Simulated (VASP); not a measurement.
# CdTe (F-43m) in VASP: relaxation of cell and atoms with PBE

Aim: the relaxation of cell and atoms of CdTe with PBE.

Everything below comes from runs of VASP 6.6.1. Logs are shortened: lines on timing, memory, paths and dates and some standing lists are left out, and cuts for length are marked.

## Step 1: The cell of the first run

Symmetry: F-43m, No. 216, cubic system. The conventional cell has a = 6.620 Å, b = 6.620 Å, c = 6.620 Å, α = 90.00°, β = 90.00°, γ = 90.00°. Within 3.8 Å of Cd (site symmetry -43m) lie 4 Te at 2.87 Å. Te (site symmetry -43m) has 4 Cd at 2.87 Å within 3.8 Å.

## Step 2: Relaxation of cell and atoms, PBE

Input file INCAR:

```
ALGO = Normal
EDIFF = 1E-7
EDIFFG = -0.002
ENCUT = 500
GGA = PE
GGA_COMPAT = F
IBRION = 2
ISIF = 3
ISMEAR = 0
LASPH = T
LCHARG = F
LREAL = F
LWAVE = F
NELM = 120
NELMIN = 4
NSW = 100
PREC = Accurate
SIGMA = 0.02
```

Input file KPOINTS:

```
k-points
0
Gamma
  10 10 10
```

Input file POSCAR:

```
CdTe
1.0
    0.0000000000      3.3098862033      3.3098862033
    3.3098862033      0.0000000000      3.3098862033
    3.3098862033      3.3098862033      0.0000000000
Cd Te
1 1
Direct
    0.0000000000      0.0000000000      0.0000000000
    0.7500000000      0.7500000000      0.7500000000
```

Potentials or basis: VASP PAW PBE potentials, release 64 (Cd, Te).

Started as:

```sh
$ cat potpaw_PBE.64/Cd/POTCAR potpaw_PBE.64/Te/POTCAR > POTCAR
$ mpirun -np 1 vasp_std > vasp.out
```

OUTCAR:

```text
EDIFF = 1E-7
   EDIFFG = -0.002
   ENCUT = 500
   GGA = PE
   IBRION = 2
   ISIF = 3
   ISMEAR = 0
   LASPH = T
   LREAL = F
   NELM = 120
   NELMIN = 4
   NSW = 100
   PREC = Accurate

 ion  position               nearest neighbor table
   1  0.000  0.000  0.000-   2 2.87   2 2.87   2 2.87   2 2.87
   2  0.750  0.750  0.750-   1 2.87   1 2.87   1 2.87   1 2.87

  LATTYP: Found a face centered cubic cell.
 ALAT       =     6.6197724066

  Lattice vectors:

 A1 = (   0.0000000000,   3.3098862033,   3.3098862033)
 A2 = (   3.3098862033,   0.0000000000,   3.3098862033)
 A3 = (   3.3098862033,   3.3098862033,   0.0000000000)

Analysis of symmetry for initial positions (statically):
=====================================================================
 Subroutine PRICEL returns:
 Original cell was already a primitive cell.

 Routine SETGRP: Setting up the symmetry group for a
 face centered cubic supercell.

 Subroutine GETGRP returns: Found 24 space group operations
 (whereof 24 operations were pure point group operations)
 out of a pool of 48 trial point group operations.

The static configuration has the point symmetry T_d .

Analysis of symmetry for dynamics (positions and initial velocities):
=====================================================================
 Subroutine PRICEL returns:
 Original cell was already a primitive cell.

 Routine SETGRP: Setting up the symmetry group for a
 face centered cubic supercell.

 Subroutine GETGRP returns: Found 24 space group operations
 (whereof 24 operations were pure point group operations)
 out of a pool of 48 trial point group operations.

The dynamic configuration has the point symmetry T_d .

 Subroutine INISYM returns: Found 24 space group operations
 (whereof 24 operations are pure point group operations),
 and found     1 'primitive' translations

----------------------------------------------------------------------------------------

                                     Primitive cell

  volume of cell :      72.5219

  direct lattice vectors                    reciprocal lattice vectors
     0.000000000  3.309886203  3.309886203    -0.151062595  0.151062595  0.151062595
     3.309886203  0.000000000  3.309886203     0.151062595 -0.151062595  0.151062595
     3.309886203  3.309886203  0.000000000     0.151062595  0.151062595 -0.151062595

  length of vectors
     4.680885959  4.680885959  4.680885959     0.261648090  0.261648090  0.261648090

  position of ions in fractional coordinates (direct lattice)
     0.000000000  0.000000000  0.000000000
     0.750000000  0.750000000  0.750000000

  ion indices of the primitive-cell ions
   primitive index   ion index
                 1           1
                 2           2

----------------------------------------------------------------------------------------

 KPOINTS: k-points

Automatic generation of k-mesh.
 Grid dimensions read from file:
 generate k-points for:   10   10   10

 Generating k-lattice:

  Cartesian coordinates                     Fractional coordinates (reciprocal lattice)
    -0.015106260  0.015106260  0.015106260     0.100000000  0.000000000  0.000000000
     0.015106260 -0.015106260  0.015106260     0.000000000  0.100000000  0.000000000
     0.015106260  0.015106260 -0.015106260     0.000000000  0.000000000  0.100000000

  Length of vectors
     0.026164809  0.026164809  0.026164809

  Shift w.r.t. Gamma in fractional coordinates (k-lattice)
     0.000000000  0.000000000  0.000000000

 Subroutine IBZKPT returns following result:
 ===========================================

 Found     47 irreducible k-points:

 Following reciprocal coordinates:
            Coordinates               Weight
  0.000000  0.000000  0.000000      1.000000
  0.100000  0.000000  0.000000      8.000000
  0.200000  0.000000  0.000000      8.000000
  0.300000  0.000000  0.000000      8.000000
  0.400000  0.000000  0.000000      8.000000
  0.500000  0.000000  0.000000      4.000000
[... 16 lines left out ...]
  0.300000  0.300000  0.000000      6.000000
  0.400000  0.300000  0.000000     24.000000
 [... further k-points ...]
   k-points           NKPTS =     47   k-points in BZ     NKDIM =     47   number of bands    NBANDS=     13
   number of dos      NEDOS =    301   number of ions     NIONS =      2
   total plane-waves  NPLWV =  46656
   dimension x,y,z NGX =    36 NGY =   36 NGZ =   36
   dimension x,y,z NGXF=    72 NGYF=   72 NGZF=   72
   ions per type =               1   1
   NGX,Y,Z   is equivalent  to a cutoff of  12.79, 12.79, 12.79 a.u.
   NGXF,Y,Z  is equivalent  to a cutoff of  25.57, 25.57, 25.57 a.u.
 SYSTEM =  unknown system
   PREC   = accura    normal or accurate (medium, high low for compatibility)
   ISTART =      0    job   : 0-new  1-cont  2-samecut
   ICHARG =      2    charge: 1-file 2-atom 10-const
   ISPIN  =      1    spin polarized calculation?
   LNONCOLLINEAR =      F non collinear calculations
   LSORBIT =      F    spin-orbit coupling
   LASPH  =      T    aspherical Exc in radial PAW
   ENCUT  =  500.0 eV  36.75 Ry    6.06 a.u.   8.53  8.53  8.53*2*pi/ulx,y,z
   NELM   =    120;   NELMIN=  4; NELMDL= -5     # of ELM steps
   EDIFF  = 0.1E-06   stopping-criterion for ELM
   LREAL  =      F    real-space projection
   EDIFFG = -.2E-02   stopping-criterion for IOM
   NSW    =    100    number of steps for IOM
   IBRION =      2    ionic relax: 0-MD 1-quasi-New 2-CG
   NFREE  =      1    steps in history (QN), initial steepest desc. (CG)
   ISIF   =      3    stress and relaxation
   ISYM   =      2    0-nonsym 1-usesym 2-fastsym
   POTIM  = 0.5000    time-step for ionic-motion
   TEBEG  =    0.0;   TEEND  =   0.0 temperature during run
   PSTRESS=    0.0 pullay stress
   NELECT =      18.0000    total number of electrons
   NUPDOWN=      -1.0000    fix difference up-down
   EMIN   =  10.00;   EMAX   =-10.00  energy-range for DOS
   EFERMI =   0.00;   METHOD = LEGACY
   ISMEAR =     0;   SIGMA  =   0.02  broadening in eV -4-tet -1-fermi 0-gaus
   EFERMI_NEDOS =   21; number of points for ismear=-14 and -15
   IALGO  =     38    algorithm
   IMIX   =      4    mixing-type and parameters
     AMIX     =   0.40;   BMIX     =  1.00
     AMIX_MAG =   1.60;   BMIX_MAG =  1.00
  volume/ion in A,a.u.               =      36.26       244.70
  Fermi-wavevector in a.u.,A,eV,Ry     =   1.028828  1.944202 14.401579  1.058486
  Thomas-Fermi vector in A             =   2.162844
   LORBIT       =      0    0 simple, 1 ext, 2 COOP (PROOUT), +10 PAW based schemes
   GGA     = PE    functional components
   LHFCALC =     F    Hartree Fock is set to
   AEXX    =    0.0000 exact exchange contribution
   IVDW    =     0    specifies the selected vdW correction
   LEPSILON=     F    determine dielectric tensor
   LRPA    =     F    only Hartree local field effects (RPA)
 conjugate gradient relaxation of ions
 non-spin polarized calculation
 Gauss-broadening in eV      SIGMA  =   0.02
  energy-cutoff  :      500.00
  volume of cell :       72.52
 maximum number of plane-waves:      1856
 NGX is ok and might be reduce to    36

--------------------------------------- Ionic step        1  -------------------------------------------

 number of electron      18.0000006 magnetization

 Free energy of the ion-electron system (eV)
  ---------------------------------------------------
  ext. energy  EPLUGINS =         0.00000000
  ---------------------------------------------------
  free energy    TOTEN  =        -4.81280821 eV

  energy without entropy =       -4.81280821  energy(sigma->0) =       -4.81280821

------------------------ aborting loop because EDIFF is reached ----------------------------------------

  FORCE on cell =-STRESS in cart. coord.  units (eV):
  Direction    XX          YY          ZZ          XY          YZ          ZX
  --------------------------------------------------------------------------------------
  -------------------------------------------------------------------------------------
  Total        0.0350387      0.0350387      0.0350387     -0.0000000     -0.0000000      0.0000000
  in kB        0.7740857      0.7740857      0.7740857     -0.0000000     -0.0000000      0.0000000
  external PRESSURE =       0.7740857 kB  Pullay stress =       0.0000000 kB
[... 57 lines left out ...]
  energy  without entropy=       -4.8128444093  energy(sigma->0) =       -4.81284441

--------------------------------------- Ionic step        3  -------------------------------------------

 number of electron      18.0000006 magnetization

 Free energy of the ion-electron system (eV)
  ---------------------------------------------------
  ext. energy  EPLUGINS =         0.00000000
  ---------------------------------------------------
  free energy    TOTEN  =        -4.81284560 eV

  energy without entropy =       -4.81284560  energy(sigma->0) =       -4.81284560

 E-fermi :   1.9173     XC(G=0):  -8.2964

 val. band max:        1.7726774661   @ k =   0.0000   0.0000   0.0000
 cond. band min:       2.3472023002   @ k =   0.0000   0.0000   0.0000
 fundamental gap:      0.5745248341
 Fermi energy:         1.9173135642

 k-point     1 :       0.0000    0.0000    0.0000
  band No.  band energies     occupation
      1      -9.0466      2.00000
      2      -6.3083      2.00000
      3      -6.3083      2.00000
      4      -6.3083      2.00000
      5      -6.0934      2.00000
      6      -6.0934      2.00000
      7       1.7727      2.00000
      8       1.7727      2.00000
      9       1.7727      2.00000
     10       2.3472      0.00000
     11       6.4135      0.00000
     12       6.4135      0.00000
     13       6.4135      0.00000
[... 353 lines left out ...]
 k-point    24 :       0.4000    0.3000    0.0000
  band No.  band energies     occupation
      1      -8.6889      2.00000
      2      -6.2137      2.00000
      3      -6.2076      2.00000
      4      -6.1517      2.00000
      5      -6.0744      2.00000
      6      -5.8586      2.00000
      7      -1.6774      2.00000
      8       0.2707      2.00000
      9       0.4300      2.00000
     10       4.6386      0.00000
     11       5.1213      0.00000
     12       8.3804      0.00000
     13       9.0473      0.00000

 [... further k-points ...]

------------------------ aborting loop because EDIFF is reached ----------------------------------------

  FORCE on cell =-STRESS in cart. coord.  units (eV):
  Direction    XX          YY          ZZ          XY          YZ          ZX
  --------------------------------------------------------------------------------------
  -------------------------------------------------------------------------------------
  Total       -0.0002481     -0.0002481     -0.0002481      0.0000000      0.0000000     -0.0000000
  in kB       -0.0054700     -0.0054700     -0.0054700      0.0000000      0.0000000     -0.0000000
  external PRESSURE =      -0.0054700 kB  Pullay stress =       0.0000000 kB
[... 17 lines left out ...]
  FREE ENERGIE OF THE ION-ELECTRON SYSTEM (eV)
  ---------------------------------------------------
  free  energy   TOTEN  =        -4.8128455961 eV

  energy  without entropy=       -4.8128455961  energy(sigma->0) =       -4.81284560

 reached required accuracy - stopping structural energy minimisation
```

It took 1.8 min on 1 thread of Intel Xeon (Emerald Rapids), shared host; peak memory 0.24 GiB.

What came out:

```yaml
Free_energy: -4.8128 eV
Relaxed_volume: 36.34 Å³/atom
Relaxed_cell: a = 4.684 Å, b = 4.684 Å, c = 4.684 Å, α = 60.00°, β = 60.00°, γ = 60.00°
Space_group_after_relaxing_to_0.1_Å: F-43m (No. 216)
Energy_gained_by_relaxing: 0.0 meV/atom
Ionic_steps: 3
Pressure_after_relaxing: 0.0 GPa
Band_gap_on_the_k_mesh: 0.57 eV
```

Final structure:
```
Cd Te
1.0
     0.00000    3.31230    3.31230
     3.31230    0.00000    3.31230
     3.31230    3.31230    0.00000
Cd Te
1 1
Direct
  0.00000 0.00000 0.00000
  0.75000 0.75000 0.75000
```

Levels at points of the mesh, in eV from the valence-band top:
| k point | band 6 | band 7 | band 8 | band 9 | band 10 | band 11 | band 12 | band 13 |
| --- | --- | --- | --- | --- | --- | --- | --- | --- |
| (0.00, 0.00, 0.00) | -7.87 | 0.00 | 0.00 | 0.00 | 0.57 | 4.64 | 4.64 | 4.64 |
| (0.50, 0.00, 0.00) | -7.56 | -4.06 | -0.68 | -0.68 | 1.75 | 5.21 | 5.21 | 7.01 |
| (0.50, 0.50, 0.00) | -7.45 | -4.00 | -1.65 | -1.65 | 2.67 | 2.75 | 8.50 | 8.80 |

Caveat: semilocal functionals underestimate gaps, and a narrow one can read as zero; spin-orbit coupling is left out, which moves the levels of the heavy elements.
